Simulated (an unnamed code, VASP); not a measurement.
**Two plane-wave programs on Ta3AlN4**

```
Ta Al N
1.0
     3.08255    0.00000    0.00000
     0.00000    3.08255    0.00000
     0.00000    0.00000    8.73662
Ta Al N
3 1 4
Direct
  0.00000 0.00000 0.75663
  0.50000 0.50000 0.00000
  0.00000 0.00000 0.24337
  0.50000 0.50000 0.50000
  0.00000 0.00000 0.00000
  0.50000 0.50000 0.27263
  0.00000 0.00000 0.50000
  0.50000 0.50000 0.72737
```

Alike in both runs: task relaxation of cell and atoms; functional PBE; k mesh 12 × 12 × 4; occupations gaussian, width 0.1 eV; no spin polarisation.

```csv
,VASP,unnamed code
version,VASP 6.6.1,unnamed code
potentials or method,"VASP PAW PBE potentials, release 64 (Ta_pv, Al, N)","scalar-relativistic, plane waves, PAW"
plane-wave cutoff (eV),600,420
valence electrons in the cell,56,62
```

|  | VASP | unnamed code | unnamed code less VASP |
| --- | --- | --- | --- |
| gap on the k mesh at the Fermi level, each at its own relaxed structure (eV) | none | none | - |
| relaxed volume (Å³/atom) | 10.39 | 10.38 | -0.014 |
| relaxed length of the cell vector where the two differ most in proportion (Å) | 3.083 | 3.081 | -0.0019 |

A gap of «none» marks a metal or a gap that the smearing closes. VASP's potentials hold 56 valence electrons a cell and the unnamed code's 62, so a difference there can come from the potentials and not from the codes.

Spin-orbit coupling is off throughout.

How long it took:

|  | VASP | unnamed code |
| --- | --- | --- |
| wall time | not given | 181 s |
| run on | 1 core | 1 thread |
| processor | Intel Xeon Platinum 8259CL (Skylake/Cascade Lake) | Intel Xeon at 2.5 GHz (Skylake/Cascade Lake) |
| launch command | `mpirun -np 1 vasp_std > vasp.out` | `dft run input.yaml --threads 1 --pin off --max-ram 2560MiB --backend cpu --events-out ev --progress --plain --runs-dir out` |

Each run was timed once on a shared host, so it is rough. The unnamed code's time covers its whole relaxation, of 6 steps. The unnamed code was a development build.
